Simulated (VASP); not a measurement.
# CoGe3: relaxation of cell and atoms with PBE

Crystal: CoGe3.

```
CELL_PARAMETERS angstrom
3.99455 0.00000 0.00000
0.00000 3.99455 0.00000
0.00000 0.00000 3.99455
ATOMIC_POSITIONS crystal
Ge 0.00000 0.50000 0.50000
Ge 0.50000 0.00000 0.50000
Ge 0.50000 0.50000 0.00000
Co 0.00000 0.00000 0.00000
```

| Quantity | Value |
| --- | --- |
| Program | VASP 6.6.1 |
| Task | relaxation of cell and atoms |
| Functional | PBE |
| Potentials or basis | VASP PAW PBE potentials, release 64 (Ge_d, Co) |
| Cutoff | 600 eV |
| k mesh | 10 × 10 × 10 |
| Occupations | gaussian, width 0.1 eV |
| Spin | no spin polarisation |
| Dipole correction | no |
| Further INCAR settings | ALGO = Normal; EDIFF = 1e-06; IBRION = 2; EDIFFG = -0.01; NSW = 100; ISIF = 3 |

- Pressure after relaxing: 0.0 GPa
- Band gap on the k mesh: zero (an odd number of electrons rules out a gap without spin polarisation)

Final structure:
```
Ge Co
1.0
     3.99455    0.00000    0.00000
     0.00000    3.99455    0.00000
     0.00000    0.00000    3.99455
Ge Co
3 1
Direct
  0.00000 0.50000 0.50000
  0.50000 0.00000 0.50000
  0.50000 0.50000 0.00000
  0.00000 0.00000 0.00000
```

Levels at points of the mesh, in eV from the Fermi level:
```csv
k point,band 22,band 23,band 24,band 25,band 26,band 27,band 28,band 29
"(0.00, 0.00, 0.00)",-0.91,-0.91,-0.91,-0.19,-0.19,0.51,3.48,3.48
"(0.50, 0.00, 0.00)",-0.87,-0.83,-0.47,-0.47,0.41,0.41,0.68,0.73
"(0.50, 0.50, 0.00)",-0.97,-0.68,-0.67,0.00,0.43,1.24,1.24,2.40
"(0.50, 0.50, 0.50)",-4.91,-0.71,-0.60,-0.60,-0.18,-0.18,-0.18,8.32
```

Wall time 86 s on 1 thread of Intel(R) Xeon(R) 6975P-C (Granite Rapids), on a shared host, peak memory 0.24 GiB.

Caveat: the relaxation stopped at its first step, so nothing moved; the run has no spin polarisation. Spin polarisation is off, so any magnetic state and its effect on volume and gap are missing.
